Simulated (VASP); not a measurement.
# Fe (Im-3m) in VASP: further runs

Aim: see how the results for Fe move with the level of theory and the settings. Levels: r2SCAN, PBE. Tasks: single point.

All numbers are computed with VASP 6.6.1; they aren't measurements. Logs are shortened: lines on timing, memory, paths and dates and some standing lists are left out, and cuts for length are marked.

## 1. The cell of the first run

It takes space group Im-3m (No. 229, cubic). Conventional cell: a = 2.796 Å, b = 2.796 Å, c = 2.796 Å, α = 90.00°, β = 90.00°, γ = 90.00°. Within 3.2 Å of Fe (site symmetry m-3m) lie 14 Fe at 2.42 to 2.80 Å.

## 2. Single point, r2SCAN

Contents of POSCAR:

```
Fe
1.0
   -1.3979000176      1.3979000176      1.3979000176
    1.3979000176     -1.3979000176      1.3979000176
    1.3979000176      1.3979000176     -1.3979000176
Fe
1
Direct
    0.0000000000      0.0000000000      0.0000000000
```

Contents of INCAR.step1:

```
SYSTEM = Fe
ALGO = Normal ; EDIFF = 1E-4
ENCUT = 520 ; GGA = PE
ISMEAR = -1 ; LASPH = .True.
LCHARG = .False. ; LREAL = .False.
LWAVE = .True. ; NBANDS = 10
NELM = 80 ; PREC = Accurate
SIGMA = 0.1
```

Contents of INCAR.step2:

```
SYSTEM = Fe
ALGO = Normal ; EDIFF = 1E-6
ENCUT = 520 ; ISIF = 2
ISMEAR = -1 ; ISTART = 1
LASPH = .True. ; LCHARG = .False.
LMIXTAU = .True. ; LREAL = .False.
LWAVE = .False. ; METAGGA = R2SCAN
NBANDS = 10 ; NELM = 80
PREC = Accurate ; SIGMA = 0.1
```

Contents of KPOINTS:

```
k-points
0
Gamma
  17 17 17
  0 0 0
```

Potentials or basis: VASP PAW PBE potentials, release 64 (Fe).

Command:

```bash
> cat potpaw_PBE.64/Fe/POTCAR > POTCAR
> cp INCAR.step1 INCAR
> mpirun -np 1 vasp_std > vasp.out
> cp INCAR.step2 INCAR
> mpirun -np 1 vasp_std > vasp.out
```

OUTCAR:

```text
SYSTEM = Fe
   EDIFF = 1E-6
   ENCUT = 520
   ISIF = 2
   ISMEAR = -1
   ISTART = 1
   LASPH = .True.
   LREAL = .False.
   METAGGA = R2SCAN
   NELM = 80
   PREC = Accurate

 ion  position               nearest neighbor table
   1  0.000  0.000  0.000-

  LATTYP: Found a body centered cubic cell.
 ALAT       =     2.7958000352

  Lattice vectors:

 A1 = (  -1.3979000176,   1.3979000176,   1.3979000176)
 A2 = (   1.3979000176,  -1.3979000176,   1.3979000176)
 A3 = (   1.3979000176,   1.3979000176,  -1.3979000176)

Analysis of symmetry for initial positions (statically):
=====================================================================
 Subroutine PRICEL returns:
 Original cell was already a primitive cell.

 Routine SETGRP: Setting up the symmetry group for a
 body centered cubic supercell.

 Subroutine GETGRP returns: Found 48 space group operations
 (whereof 48 operations were pure point group operations)
 out of a pool of 48 trial point group operations.

The static configuration has the point symmetry O_h .

Analysis of symmetry for dynamics (positions and initial velocities):
=====================================================================
 Subroutine PRICEL returns:
 Original cell was already a primitive cell.

 Routine SETGRP: Setting up the symmetry group for a
 body centered cubic supercell.

 Subroutine GETGRP returns: Found 48 space group operations
 (whereof 48 operations were pure point group operations)
 out of a pool of 48 trial point group operations.

The dynamic configuration has the point symmetry O_h .

 Subroutine INISYM returns: Found 48 space group operations
 (whereof 48 operations are pure point group operations),
 and found     1 'primitive' translations

----------------------------------------------------------------------------------------

                                     Primitive cell

  volume of cell :      10.9267

  direct lattice vectors                    reciprocal lattice vectors
    -1.397900018  1.397900018  1.397900018     0.000000000  0.357679372  0.357679372
     1.397900018 -1.397900018  1.397900018     0.357679372  0.000000000  0.357679372
     1.397900018  1.397900018 -1.397900018     0.357679372  0.357679372  0.000000000

  length of vectors
     2.421233854  2.421233854  2.421233854     0.505835018  0.505835018  0.505835018

  position of ions in fractional coordinates (direct lattice)
     0.000000000  0.000000000  0.000000000

  ion indices of the primitive-cell ions
   primitive index   ion index
                 1           1

----------------------------------------------------------------------------------------

 KPOINTS: k-points

Automatic generation of k-mesh.
 Grid dimensions read from file:
 generate k-points for:   17   17   17

 Generating k-lattice:

  Cartesian coordinates                     Fractional coordinates (reciprocal lattice)
     0.000000000  0.021039963  0.021039963     0.058823529  0.000000000  0.000000000
     0.021039963  0.000000000  0.021039963     0.000000000  0.058823529  0.000000000
     0.021039963  0.021039963  0.000000000     0.000000000  0.000000000  0.058823529

  Length of vectors
     0.029755001  0.029755001  0.029755001

  Shift w.r.t. Gamma in fractional coordinates (k-lattice)
     0.000000000  0.000000000  0.000000000

 Subroutine IBZKPT returns following result:
 ===========================================

 Found    165 irreducible k-points:

 Following reciprocal coordinates:
            Coordinates               Weight
  0.000000  0.000000  0.000000      1.000000
  0.058824  0.000000  0.000000     12.000000
  0.117647  0.000000  0.000000     12.000000
  0.176471  0.000000  0.000000     12.000000
  0.235294  0.000000  0.000000     12.000000
  0.294118  0.000000  0.000000     12.000000
[... 16 lines left out ...]
  0.411765  0.117647  0.000000     48.000000
  0.176471  0.176471  0.000000     24.000000
 [... further k-points ...]
   k-points           NKPTS =    165   k-points in BZ     NKDIM =    165   number of bands    NBANDS=     10
   number of dos      NEDOS =    301   number of ions     NIONS =      1
   total plane-waves  NPLWV =   5832
   dimension x,y,z NGX =    18 NGY =   18 NGZ =   18
   dimension x,y,z NGXF=    36 NGYF=   36 NGZF=   36
   ions per type =               1
   NGX,Y,Z   is equivalent  to a cutoff of  12.36, 12.36, 12.36 a.u.
   NGXF,Y,Z  is equivalent  to a cutoff of  24.72, 24.72, 24.72 a.u.
 SYSTEM =  Fe
   PREC   = accura    normal or accurate (medium, high low for compatibility)
   ISTART =      1    job   : 0-new  1-cont  2-samecut
   ICHARG =      0    charge: 1-file 2-atom 10-const
   ISPIN  =      1    spin polarized calculation?
   LNONCOLLINEAR =      F non collinear calculations
   LSORBIT =      F    spin-orbit coupling
   LASPH  =      T    aspherical Exc in radial PAW
   ENCUT  =  520.0 eV  38.22 Ry    6.18 a.u.   4.50  4.50  4.50*2*pi/ulx,y,z
   NELM   =     80;   NELMIN=  2; NELMDL=  0     # of ELM steps
   EDIFF  = 0.1E-05   stopping-criterion for ELM
   LREAL  =      F    real-space projection
   EDIFFG = 0.1E-04   stopping-criterion for IOM
   NSW    =      0    number of steps for IOM
   IBRION =     -1    ionic relax: 0-MD 1-quasi-New 2-CG
   NFREE  =      0    steps in history (QN), initial steepest desc. (CG)
   ISIF   =      2    stress and relaxation
   ISYM   =      2    0-nonsym 1-usesym 2-fastsym
   POTIM  = 0.5000    time-step for ionic-motion
   TEBEG  =    0.0;   TEEND  =   0.0 temperature during run
   PSTRESS=    0.0 pullay stress
   NELECT =       8.0000    total number of electrons
   NUPDOWN=      -1.0000    fix difference up-down
   EMIN   =  10.00;   EMAX   =-10.00  energy-range for DOS
   EFERMI =   0.00;   METHOD = LEGACY
   ISMEAR =    -1;   SIGMA  =   0.10  broadening in eV -4-tet -1-fermi 0-gaus
   EFERMI_NEDOS =   21; number of points for ismear=-14 and -15
   IALGO  =     38    algorithm
   IMIX   =      4    mixing-type and parameters
     AMIX     =   0.40;   BMIX     =  1.00
     AMIX_MAG =   1.60;   BMIX_MAG =  1.00
  volume/ion in A,a.u.               =      10.93        73.74
  Fermi-wavevector in a.u.,A,eV,Ry     =   1.475510  2.788309 29.621634  2.177129
  Thomas-Fermi vector in A             =   2.590150
   LORBIT       =      0    0 simple, 1 ext, 2 COOP (PROOUT), +10 PAW based schemes
   METAGGA = R2SCAN    functional components
   LHFCALC =     F    Hartree Fock is set to
   AEXX    =    0.0000 exact exchange contribution
   IVDW    =     0    specifies the selected vdW correction
   LEPSILON=     F    determine dielectric tensor
   LRPA    =     F    only Hartree local field effects (RPA)
 non-spin polarized calculation
  energy-cutoff  :      520.00
  volume of cell :       10.93
 maximum number of plane-waves:       321
 NGX is ok and might be reduce to    18
   NGX =  9   NGY =  9   NGZ =  9

 number of electron       8.0000005 magnetization

 Free energy of the ion-electron system (eV)
  ---------------------------------------------------
  ext. energy  EPLUGINS =         0.00000000
  ---------------------------------------------------
  free energy    TOTEN  =       -13.30436772 eV

  energy without entropy =      -13.20160362  energy(sigma->0) =      -13.25298567

 E-fermi :   6.1710     XC(G=0): -14.5579

 val. band max:        6.1699649296   @ k =   0.3529   0.1176   0.0588
 cond. band min:       6.1811255905   @ k =  -0.4118  -0.4706   0.2353
 fundamental gap:      0.0111606609
 Fermi energy:         6.1710405038

 k-point     1 :       0.0000    0.0000    0.0000
  band No.  band energies     occupation
      1      -2.9845      2.00000
      2       4.3460      2.00000
      3       4.3460      2.00000
      4       4.3460      2.00000
      5       6.1868      0.92133
      6       6.1868      0.92132
      7      32.6019      0.00000
      8      32.6019      0.00000
      9      32.6019      0.00000
     10      38.1807      0.00000

 k-point     2 :       0.0588    0.0000    0.0000
  band No.  band energies     occupation
      1      -2.8297      2.00000
      2       4.2995      2.00000
      3       4.3405      2.00000
      4       4.4327      2.00000
      5       6.1380      1.16374
      6       6.1905      0.90315
      7      31.6129      0.00000
      8      32.3878      0.00000
      9      32.5024      0.00000
     10      37.7593      0.00000

 k-point     3 :       0.1176    0.0000    0.0000
  band No.  band energies     occupation
      1      -2.3754      2.00000
      2       4.1680      2.00000
      3       4.3118      2.00000
      4       4.6856      2.00000
      5       6.0227      1.63027
      6       6.2026      0.84326
      7      29.4141      0.00000
      8      31.6475      0.00000
      9      32.2566      0.00000
     10      36.9727      0.00000

 k-point     4 :       0.1765    0.0000    0.0000
  band No.  band energies     occupation
      1      -1.6565      2.00000
      2       3.9726      2.00000
      3       4.2386      2.00000
      4       5.0830      1.99996
      5       5.9173      1.85338
      6       6.2257      0.73309
      7      26.7411      0.00000
      8      30.4477      0.00000
      9      31.9618      0.00000
     10      34.9049      0.00000

 k-point     5 :       0.2353    0.0000    0.0000
  band No.  band energies     occupation
      1      -0.7496      2.00000
      2       3.7434      2.00000
      3       4.1502      2.00000
      4       5.5871      1.99419
      5       5.8875      1.88907
      6       6.2612      0.57739
      7      23.9089      0.00000
      8      29.1047      0.00000
      9      31.6864      0.00000
     10      32.9910      0.00000

 k-point     6 :       0.2941    0.0000    0.0000
  band No.  band energies     occupation
      1       0.1845      2.00000
      2       3.5127      2.00000
      3       4.2026      2.00000
      4       5.9361      1.82577
      5       6.1429      1.13988
      6       6.3071      0.40833
      7      21.1031      0.00000
      8      27.8580      0.00000
      9      31.2979      0.00000
     10      31.4607      0.00000
[... 183 lines left out ...]
 k-point    21 :       0.2941    0.1176   -0.0000
  band No.  band energies     occupation
      1       1.2309      2.00000
      2       3.3297      2.00000
      3       4.1104      2.00000
      4       5.9268      1.83996
      5       6.4617      0.10367
      6       7.3557      0.00001
      7      18.7072      0.00000
      8      24.2235      0.00000
      9      28.5162      0.00000
     10      32.9500      0.00000

 k-point    22 :       0.3529    0.1176    0.0000
  band No.  band energies     occupation
      1       1.5156      2.00000
      2       3.1963      2.00000
      3       4.6220      2.00000
      4       6.0322      1.60072
      5       6.5630      0.03893
      6       8.1427      0.00000
      7      16.4160      0.00000
      8      23.6065      0.00000
      9      27.6943      0.00000
     10      32.8511      0.00000

 k-point    23 :       0.4118    0.1176    0.0000
  band No.  band energies     occupation
      1       1.5765      2.00000
      2       3.1277      2.00000
      3       5.0065      1.99998
      4       6.0776      1.43599
      5       6.6745      0.01293
      6       8.8323      0.00000
      7      14.8910      0.00000
      8      23.2836      0.00000
      9      27.2657      0.00000
     10      32.7995      0.00000

 k-point    24 :       0.1765    0.1765    0.0000
  band No.  band energies     occupation
      1       0.5130      2.00000
      2       3.5971      2.00000
      3       3.6985      2.00000
      4       5.7640      1.96643
      5       6.3619      0.25823
      6       6.7025      0.00979
      7      22.5745      0.00000
      8      23.7892      0.00000
      9      29.7378      0.00000
     10      33.4924      0.00000

 [... further k-points ...]
[... 5 lines left out ...]
  --------------------------------------------------------------------------------------
  -------------------------------------------------------------------------------------
  Total       -1.1738458     -1.1738458     -1.1738458      0.0000000      0.0000000     -0.0000000
  in kB     -172.1207768   -172.1207768   -172.1207768      0.0000000      0.0000000     -0.0000000
  external PRESSURE =    -172.1207768 kB  Pullay stress =       0.0000000 kB

 VOLUME and BASIS-vectors are now :
 -----------------------------------------------------------------------------
  energy-cutoff  :      520.00
  volume of cell :       10.93
      direct lattice vectors                 reciprocal lattice vectors
    -1.397900018  1.397900018  1.397900018     0.000000000  0.357679372  0.357679372
     1.397900018 -1.397900018  1.397900018     0.357679372  0.000000000  0.357679372
     1.397900018  1.397900018 -1.397900018     0.357679372  0.357679372  0.000000000

 POSITION                                       TOTAL-FORCE (eV/Angst)
 -----------------------------------------------------------------------------------
      0.00000      0.00000      0.00000         0.000000     -0.000000      0.000000
 -----------------------------------------------------------------------------------
    total drift:                                0.000000     -0.000000      0.000000

  FREE ENERGIE OF THE ION-ELECTRON SYSTEM (eV)
  ---------------------------------------------------
  free  energy   TOTEN  =       -13.3043677182 eV

  energy  without entropy=      -13.2016036161  energy(sigma->0) =      -13.25298567
```

It took 2 min on 1 thread of AMD EPYC 7R13, shared host; peak memory 0.11 GiB.

What came out:

| Property | Result |
| --- | --- |
| Free energy | -13.3044 eV |
| Pressure | -17.2 GPa |
| Band gap on the k mesh | zero (band 4 reaches 7.01 eV, above the bottom of band 5 at 5.08 eV) |

Levels at points of the mesh, in eV from the Fermi level:
```tsv
k point	band 2	band 3	band 4	band 5	band 6	band 7
(0.00, 0.00, 0.00)	-1.83	-1.83	-1.83	0.02	0.02	26.43
```

Caveat: the PAW data sets were made with another functional, which shifts forces and pressure a little; the run has no spin polarisation.

## 3. Single point, PBE

This run uses another cell than the first one, of 9.88 Å³/atom, 0.904 times its volume.

Contents of INCAR:

```
PREC = Accurate ; ENCUT = 520
EDIFF = 1E-6 ; ISMEAR = -1
SIGMA = 0.06122561905347299 ; LREAL = F
LASPH = T ; NELM = 100
ALGO = Normal ; ISIF = 2
LWAVE = F ; LCHARG = F
GGA = PE ; NBANDS = 10
```

Contents of KPOINTS:

```
Automatic mesh
0
Gamma
  28 28 28
```

Contents of POSCAR:

```
Fe
1.0
   -1.3515774847      1.3515774847      1.3515774847
    1.3515774847     -1.3515774847      1.3515774847
    1.3515774847      1.3515774847     -1.3515774847
Fe
1
Direct
    0.0000000000      0.0000000000      0.0000000000
```

Potentials or basis: VASP PAW PBE potentials, release 64 (Fe).

Command:

```bash
> cat potpaw_PBE.64/Fe/POTCAR > POTCAR
> mpirun -np 1 vasp_std > vasp.out
```

It took 96 s on 1 thread of AMD EPYC 7R13, shared host; peak memory 0.14 GiB.

It converged, with:

```
Free energy            : -7.7520 eV
Pressure               : 17.5 GPa
Band gap on the k mesh : zero (band 4 reaches 8.56 eV, above the bottom of band 5 at 6.24 eV)
```

Levels at points of the mesh, in eV from the Fermi level:
```
           k point  band 2  band 3  band 4  band 5  band 6  band 7
(0.00, 0.00, 0.00)   -1.95   -1.95   -1.95   -0.06   -0.06   26.27
(0.50, 0.00, 0.00)   -3.37   -0.07    0.22    0.51    1.48    9.18
(0.50, 0.50, 0.50)   -5.10    1.13    1.13    1.13   11.07   11.07
```

Caveat: the run has no spin polarisation. Spin polarisation is off, so any magnetic state and its effect on volume and gap are missing.

## 4. Single point, PBE

This run uses another cell than the first one, of 9.88 Å³/atom, 0.904 times its volume.

Contents of INCAR:

```
SYSTEM = Fe
PREC = Accurate
ENCUT = 520
EDIFF = 1E-6
ISMEAR = -1
SIGMA = 0.06122561905347299
LREAL = .False.
LASPH = .True.
NELM = 80
ALGO = Normal
ISIF = 2
LWAVE = .False.
LCHARG = .False.
GGA = PE
NBANDS = 10
```

Contents of KPOINTS:

```
regular mesh
0
Gamma
  28 28 28
  0 0 0
```

POSCAR is that of step 3.

Command:

```bash
> cat potpaw_PBE.64/Fe/POTCAR > POTCAR
> mpirun -np 1 vasp_std > vasp.out
```

Run time: 94 s. Hardware: 1 thread of AMD EPYC 7R13, shared host; peak memory 0.14 GiB.

Results (log left out):

```
Free energy            : -7.7520 eV
Pressure               : 17.5 GPa
Band gap on the k mesh : zero (band 4 reaches 8.56 eV, above the bottom of band 5 at 6.24 eV)
```

Levels at points of the mesh, in eV from the Fermi level:
```csv
k point,band 1,band 2,band 3,band 4,band 5,band 6,band 7,band 8,band 9
"(0.00, 0.00, 0.00)",-9.26,-1.95,-1.95,-1.95,-0.06,-0.06,26.27,26.27,26.27
"(0.50, 0.00, 0.00)",-5.29,-3.37,-0.07,0.22,0.51,1.48,9.18,19.53,22.77
"(0.50, 0.50, 0.50)",-5.10,-5.10,1.13,1.13,1.13,11.07,11.07,11.07,17.56
```

Caveat: the run has no spin polarisation.

(Continued in part 2 of 2.)
